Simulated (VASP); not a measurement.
# Si3C (P4/mmm) in VASP: notebook

Si3C is run at these levels: PBE; tasks: single point.

Program: VASP 6.6.1. These are calculated values, not measurements. Logs are shortened: lines on timing, memory, paths and dates and some standing lists are left out, and cuts for length are marked.

### Step 1. The cell of the first run

The structure is tetragonal, space group P4/mmm (No. 123). The conventional cell has a = 2.652 Å, b = 2.652 Å, c = 7.082 Å, α = 90.00°, β = 90.00°, γ = 90.00°. Si (site symmetry 4/mmm) has 12 Si at 2.65 to 3.00 Å and 2 C at 3.54 Å within 3.6 Å. Si (site symmetry 4mm) has 4 C at 2.22 Å and 9 Si at 2.39 to 3.00 Å within 3.1 Å. Within 2.9 Å of C (site symmetry 4/mmm) lie 8 Si at 2.22 Å and 4 C at 2.65 Å.

### Step 2. Single point, PBE

INCAR

```
SYSTEM = Si3C
PREC = Accurate ; ENCUT = 520
EDIFF = 1E-6 ; ISMEAR = 0
SIGMA = 0.1 ; LREAL = .FALSE.
LASPH = .TRUE. ; NELM = 80
ALGO = Normal ; ISIF = 2
LWAVE = .FALSE. ; LCHARG = .FALSE.
GGA = PE ; NBANDS = 16
```

KPOINTS

```
Automatic mesh
0
G
  6 6 2
  0 0 0
```

POSCAR

```
Si3C
1.0
    2.6517100680      0.0000000000      0.0000000000
    0.0000000000      2.6517100680      0.0000000000
    0.0000000000      0.0000000000      7.0824827414
Si C
3 1
Direct
    0.0000000000      0.0000000000      0.0000000000
    0.5000000000      0.5000000000      0.3312955639
    0.5000000000      0.5000000000      0.6687044361
    0.0000000000      0.0000000000      0.5000000000
```

Potentials or basis: VASP PAW PBE potentials, release 64 (Si, C).

Launch:

```
$ cat potpaw_PBE.64/Si/POTCAR potpaw_PBE.64/C/POTCAR > POTCAR
$ mpirun -np 1 vasp_std > vasp.out
```

OUTCAR:

```text
SYSTEM = Si3C
   PREC = Accurate
   ENCUT = 520
   EDIFF = 1E-6
   ISMEAR = 0
   LREAL = .FALSE.
   LASPH = .TRUE.
   NELM = 80
   ISIF = 2
   GGA = PE

 ion  position               nearest neighbor table
   1  0.000  0.000  0.000-   2 3.00   3 3.00   2 3.00   3 3.00   2 3.00   3 3.00   2 3.00   3 3.00

   2  0.500  0.500  0.331-   4 2.22   4 2.22   4 2.22   4 2.22   3 2.39   1 3.00   1 3.00   1 3.00
                             1 3.00
   3  0.500  0.500  0.669-   4 2.22   4 2.22   4 2.22   4 2.22   2 2.39   1 3.00   1 3.00   1 3.00
                             1 3.00
   4  0.000  0.000  0.500-   2 2.22   3 2.22   2 2.22   3 2.22   2 2.22   3 2.22   2 2.22   3 2.22

  LATTYP: Found a simple tetragonal cell.
 ALAT       =     2.6517100680
 C/A-ratio  =     2.6709114344

  Lattice vectors:

 A1 = (   2.6517100680,   0.0000000000,   0.0000000000)
 A2 = (   0.0000000000,   2.6517100680,   0.0000000000)
 A3 = (   0.0000000000,   0.0000000000,   7.0824827414)

Analysis of symmetry for initial positions (statically):
=====================================================================
 Subroutine PRICEL returns:
 Original cell was already a primitive cell.

 Routine SETGRP: Setting up the symmetry group for a
 simple tetragonal supercell.

 Subroutine GETGRP returns: Found 16 space group operations
 (whereof 16 operations were pure point group operations)
 out of a pool of 16 trial point group operations.

The static configuration has the point symmetry D_4h.

Analysis of symmetry for dynamics (positions and initial velocities):
=====================================================================
 Subroutine PRICEL returns:
 Original cell was already a primitive cell.

 Routine SETGRP: Setting up the symmetry group for a
 simple tetragonal supercell.

 Subroutine GETGRP returns: Found 16 space group operations
 (whereof 16 operations were pure point group operations)
 out of a pool of 16 trial point group operations.

The dynamic configuration has the point symmetry D_4h.

 Subroutine INISYM returns: Found 16 space group operations
 (whereof 16 operations are pure point group operations),
 and found     1 'primitive' translations

----------------------------------------------------------------------------------------

                                     Primitive cell

  volume of cell :      49.8009

  direct lattice vectors                    reciprocal lattice vectors
     2.651710068  0.000000000  0.000000000     0.377115135  0.000000000  0.000000000
     0.000000000  2.651710068  0.000000000     0.000000000  0.377115135  0.000000000
     0.000000000  0.000000000  7.082482741     0.000000000  0.000000000  0.141193426

  length of vectors
[... 89 lines left out ...]
   POTIM  = 0.5000    time-step for ionic-motion
   TEBEG  =    0.0;   TEEND  =   0.0 temperature during run
   PSTRESS=    0.0 pullay stress
   NELECT =      16.0000    total number of electrons
   NUPDOWN=      -1.0000    fix difference up-down
   EMIN   =  10.00;   EMAX   =-10.00  energy-range for DOS
   EFERMI =   0.00;   METHOD = LEGACY
   ISMEAR =     0;   SIGMA  =   0.10  broadening in eV -4-tet -1-fermi 0-gaus
   EFERMI_NEDOS =   21; number of points for ismear=-14 and -15
   IALGO  =     38    algorithm
   IMIX   =      4    mixing-type and parameters
     AMIX     =   0.40;   BMIX     =  1.00
     AMIX_MAG =   1.60;   BMIX_MAG =  1.00
  volume/ion in A,a.u.               =      12.45        84.02
  Fermi-wavevector in a.u.,A,eV,Ry     =   1.121250  2.118854 17.105253  1.257201
  Thomas-Fermi vector in A             =   2.257902
   LORBIT       =      0    0 simple, 1 ext, 2 COOP (PROOUT), +10 PAW based schemes
   GGA     = PE    functional components
   LHFCALC =     F    Hartree Fock is set to
   AEXX    =    0.0000 exact exchange contribution
   IVDW    =     0    specifies the selected vdW correction
   LEPSILON=     F    determine dielectric tensor
   LRPA    =     F    only Hartree local field effects (RPA)
 non-spin polarized calculation
 Gauss-broadening in eV      SIGMA  =   0.10
  energy-cutoff  :      520.00
  volume of cell :       49.80
 maximum number of plane-waves:      1364
 NGX is ok and might be reduce to    20

 number of electron      16.0000000 magnetization

 Free energy of the ion-electron system (eV)
  ---------------------------------------------------
  ext. energy  EPLUGINS =         0.00000000
  ---------------------------------------------------
  free energy    TOTEN  =       -21.08847042 eV

  energy without entropy =      -21.08045630  energy(sigma->0) =      -21.08446336

 E-fermi :   9.8769     XC(G=0): -11.3884

 val. band max:        9.7948725560   @ k =   0.3333   0.1667   0.5000
 cond. band min:       9.9421006926   @ k =   0.5000   0.1667   0.0000
 fundamental gap:      0.1472281366
 Fermi energy:         9.8768539923

 k-point     1 :       0.0000    0.0000    0.0000
  band No.  band energies     occupation
      1      -7.0762      2.00000
      2      -1.9475      2.00000
      3      -1.8492      2.00000
      4       5.7239      2.00000
      5       5.9988      2.00000
      6       8.7534      2.00000
[... 357 lines left out ...]
      3       2.2712      2.00000
      4       4.4143      2.00000
      5       6.3569      2.00000
      6       6.5688      2.00000
[... 8 lines left out ...]
     15      11.9096      0.00000
     16      13.8168      0.00000

------------------------ aborting loop because EDIFF is reached ----------------------------------------

  FORCE on cell =-STRESS in cart. coord.  units (eV):
  Direction    XX          YY          ZZ          XY          YZ          ZX
  --------------------------------------------------------------------------------------
  -------------------------------------------------------------------------------------
  Total       -0.0113986     -0.0113986     -0.0715357      0.0000000     -0.0000000      0.0000000
  in kB       -0.3667105     -0.3667105     -2.3014185      0.0000000     -0.0000000      0.0000000
  external PRESSURE =      -1.0116131 kB  Pullay stress =       0.0000000 kB

 VOLUME and BASIS-vectors are now :
 -----------------------------------------------------------------------------
  energy-cutoff  :      520.00
  volume of cell :       49.80
      direct lattice vectors                 reciprocal lattice vectors
     2.651710068  0.000000000  0.000000000     0.377115135  0.000000000  0.000000000
     0.000000000  2.651710068  0.000000000     0.000000000  0.377115135  0.000000000
     0.000000000  0.000000000  7.082482741     0.000000000  0.000000000  0.141193426

 POSITION                                       TOTAL-FORCE (eV/Angst)
 -----------------------------------------------------------------------------------
      0.00000      0.00000      0.00000        -0.000000      0.000000      0.000000
      1.32586      1.32586      2.34640         0.000000     -0.000000      0.017827
      1.32586      1.32586      4.73609        -0.000000      0.000000     -0.017827
      0.00000      0.00000      3.54124        -0.000000      0.000000      0.000000
 -----------------------------------------------------------------------------------
    total drift:                                0.000000      0.000000      0.000000

  FREE ENERGIE OF THE ION-ELECTRON SYSTEM (eV)
  ---------------------------------------------------
  free  energy   TOTEN  =       -21.0884704217 eV

  energy  without entropy=      -21.0804563007  energy(sigma->0) =      -21.08446336
```

OSZICAR:

```text
N       E                     dE             d eps       ncg     rms          rms(c)
DAV:   1     0.243872927979E+02    0.24387E+02   -0.67118E+03   640   0.858E+02
DAV:   2    -0.203749501413E+02   -0.44762E+02   -0.40712E+02   880   0.132E+02
DAV:   3    -0.223851937340E+02   -0.20102E+01   -0.20004E+01   864   0.252E+01
DAV:   4    -0.223986201484E+02   -0.13426E-01   -0.13423E-01   776   0.250E+00
DAV:   5    -0.223987533665E+02   -0.13322E-03   -0.13321E-03   888   0.222E-01    0.740E+00
DAV:   6    -0.212891800173E+02    0.11096E+01   -0.45537E+00   840   0.133E+01    0.396E+00
DAV:   7    -0.211054590217E+02    0.18372E+00   -0.94115E-01   832   0.570E+00    0.234E+00
DAV:   8    -0.210908895074E+02    0.14570E-01   -0.12419E-01   776   0.204E+00    0.747E-01
DAV:   9    -0.210889159425E+02    0.19736E-02   -0.53247E-03   808   0.438E-01    0.187E-01
DAV:  10    -0.210884678452E+02    0.44810E-03   -0.13454E-03   808   0.209E-01    0.971E-02
DAV:  11    -0.210885033540E+02   -0.35509E-04   -0.33823E-04   840   0.111E-01    0.416E-02
DAV:  12    -0.210884715981E+02    0.31756E-04   -0.57504E-05   768   0.433E-02    0.175E-02
DAV:  13    -0.210884703821E+02    0.12160E-05   -0.15864E-05   824   0.226E-02    0.347E-03
DAV:  14    -0.210884704217E+02   -0.39578E-07   -0.56721E-07   456   0.479E-03
   1 F= -.21088470E+02 E0= -.21084463E+02  d E =-.801412E-02
```

Wall time 7.4 s (1 thread of Intel Xeon 6975P-C (Granite Rapids), shared host); peak memory 0.15 GiB.

What came out:

```yaml
Free_energy: -21.0885 eV
Pressure: -0.1 GPa
Largest_force: 0.018 eV/Å
Band_gap_on_the_k_mesh: zero (bands 8 and 9 overlap by 4.69 eV)
```

Forces in eV/Å, atoms in the order of the input:
```
Si   0.000  0.000  0.000
Si   0.000  0.000  0.018
Si   0.000  0.000 -0.018
C    0.000  0.000  0.000
```

Caveat: the k points lie up to 0.44 Å⁻¹ apart, too coarse for converged energies and pressures of a metal.

### Step 3. Single point, PBE

This run uses another cell than the first one, of 14.60 Å³/atom.

INCAR

```
SYSTEM = Si3C
PREC = Accurate
ENCUT = 520
EDIFF = 1E-7
ISMEAR = 0
SIGMA = 0.1
LREAL = .FALSE.
LASPH = .TRUE.
NELM = 80
ALGO = Normal
ISIF = 2
LWAVE = .FALSE.
LCHARG = .FALSE.
GGA = PE
NBANDS = 16
```

KPOINTS

```
regular mesh
0
G
  6 6 2
  0 0 0
```

POSCAR

```
Si3C
1.0
    2.7434356100      0.0000000000      0.0000000000
    0.0000000000      2.7434356100      0.0000000000
    0.0000000000      0.0000000000      7.7596076900
Si C
3 1
Direct
    0.0000000000      0.0000000000      0.0000000000
    0.5000000000      0.5000000000      0.2500000000
    0.5000000000      0.5000000000      0.7500000000
    0.0000000000      0.0000000000      0.5000000000
```

Potentials or basis: VASP PAW PBE potentials, release 64 (Si, C).

Launch:

```
$ cat potpaw_PBE.64/Si/POTCAR potpaw_PBE.64/C/POTCAR > POTCAR
$ mpirun -np 1 vasp_std > vasp.out
```

Wall time 7.4 s (1 thread of Intel Xeon 6975P-C (Granite Rapids), shared host); peak memory 0.15 GiB.

It converged, with:

* Free energy: -18.9629 eV
* Pressure: -10.6 GPa
* Largest force: 1.034 eV/Å
* Band gap on the k mesh: zero (bands 8 and 9 overlap by 5.73 eV)

Forces in eV/Å, atoms in the order of the input:
```
Si   0.000  0.000  0.000
Si   0.000  0.000  1.034
Si   0.000  0.000 -1.034
C    0.000  0.000  0.000
```

Stress tensor (GPa, compression positive):
```
 -6.99   0.00   0.00
  0.00  -6.99   0.00
  0.00   0.00 -17.92
```

Levels at points of the mesh, in eV from the Fermi level:
```
           k point  band 4  band 5  band 6  band 7  band 8  band 9  band 10  band 11  band 12  band 13
(0.00, 0.00, 0.00)   -5.03   -4.56    1.66    1.66    3.39    4.16     4.16     4.23     5.18     5.94
(0.50, 0.00, 0.00)   -7.00   -6.27   -5.66   -0.98   -0.58    0.05     0.50     2.66     5.95     7.33
(0.50, 0.50, 0.00)   -3.91   -3.56   -2.53   -2.53   -2.36   -2.35    -2.35    -1.42     0.23     1.66
(0.00, 0.00, 0.50)   -8.04   -0.62   -0.13    1.68    1.68    3.93     3.93     5.24     6.25     6.49
(0.50, 0.00, 0.50)   -7.79   -4.97   -3.64   -3.60   -3.28    2.59     2.66     3.74     3.99     5.66
(0.50, 0.50, 0.50)   -3.77   -3.76   -3.75   -3.75   -2.78   -0.42    -0.42    -0.25     0.21     0.90
```

Caveat: the k points lie up to 0.40 Å⁻¹ apart, too coarse for converged energies and pressures of a metal; forces of over 1 eV/Å act on the atoms, so gaps and moduli don't describe the material at rest.

### Step 4. Single point, PBE

This run uses another cell than the first one, of 12.49 Å³/atom.

INCAR

```
SYSTEM = Si3C
PREC = Accurate
ENCUT = 520
EDIFF = 1E-6
ISMEAR = 0
SIGMA = 0.1
LREAL = .False.
LASPH = .True.
NELM = 60
ALGO = Normal
ISIF = 2
LWAVE = .False.
LCHARG = .False.
GGA = PE
NBANDS = 16
```

KPOINTS

```
regular mesh
0
Gamma
  6 6 4
  0 0 0
```

POSCAR

```
Si3C
1.0
    2.6511745145      0.0000000000      0.0000000000
    0.0000000000      2.6511745145      0.0000000000
    0.0000000000      0.0000000000      7.1068134324
Si C
3 1
Direct
    0.0000000000      0.0000000000      0.0000000000
    0.5000000000      0.5000000000      0.3318094056
    0.5000000000      0.5000000000      0.6681905944
    0.0000000000      0.0000000000      0.5000000000
```

Launch:

```
$ cat potpaw_PBE.64/Si/POTCAR potpaw_PBE.64/C/POTCAR > POTCAR
$ mpirun -np 1 vasp_std > vasp.out
```

It took 10 s on 1 thread of Intel Xeon 6975P-C (Granite Rapids), shared host; peak memory 0.15 GiB.

It converged, with:

- Free energy: -21.0711 eV
- Pressure: 0.0 GPa
- Largest force: 0.016 eV/Å
- Band gap on the k mesh: zero (bands 8 and 9 overlap by 4.70 eV)

Forces on the atoms (eV/Å):
```
Si   0.000  0.000  0.000
Si   0.000  0.000  0.016
Si   0.000  0.000 -0.016
C    0.000  0.000  0.000
```

Stress tensor (GPa, compression positive):
```
 0.11  0.00  0.00
 0.00  0.11  0.00
 0.00  0.00 -0.07
```

Levels at points of the mesh, in eV from the Fermi level:
```
           k point  band 4  band 5  band 6  band 7  band 8  band 9  band 10  band 11  band 12  band 13
(0.00, 0.00, 0.00)   -4.15   -3.91   -1.07   -1.07    2.83    5.07     5.18     6.61     6.61     7.27
(0.50, 0.00, 0.00)   -7.09   -6.32   -6.31   -0.35    0.40    0.93     1.08     2.46     6.96     7.58
(0.50, 0.50, 0.00)   -5.49   -2.95   -2.43   -2.43   -2.18   -1.86    -1.86    -0.90    -0.36     3.16
(0.00, 0.00, 0.50)   -7.92   -1.06   -1.06    0.52    2.05    3.17     5.41     6.01     6.01     6.70
(0.50, 0.00, 0.50)   -7.51   -5.27   -3.27   -3.18   -2.90    0.93     4.65     5.35     6.45     6.97
(0.50, 0.50, 0.50)   -5.45   -3.47   -3.27   -3.27   -1.81   -1.18     0.16     0.16     1.44     1.66
```

Caveat: the k points lie up to 0.39 Å⁻¹ apart, too coarse for converged energies and pressures of a metal.

### Step 5. Summary

```csv
cell,k mesh,gap on the mesh (eV),pressure (GPa),largest force (eV/Å)
"a = 2.652, b = 2.652, c = 7.082 Å, 4 atoms, atomic positions A",6 × 6 × 2,none,-0.1,0.02
"a = 2.743, b = 2.743, c = 7.760 Å, 4 atoms, atomic positions B",6 × 6 × 2,none,-10.6,1.03
"a = 2.651, b = 2.651, c = 7.107 Å, 4 atoms, atomic positions C",6 × 6 × 4,none,0.0,0.02
```

Alike in all rows: task single point; level PBE; potentials or basis VASP PAW PBE potentials, release 64 (Si, C); no spin polarisation; cutoff (eV) 520; smearing gaussian 0.1 eV.

Caveats: all runs use coarse meshes; forces of over 1 eV/Å act on the atoms, so gaps and moduli don't describe the material at rest (at least some runs).

Total energies depend on the potentials used, so only differences within one code and one set of settings carry meaning.

The gap in the log of VASP goes by the Fermi energy; the results here count the filled bands.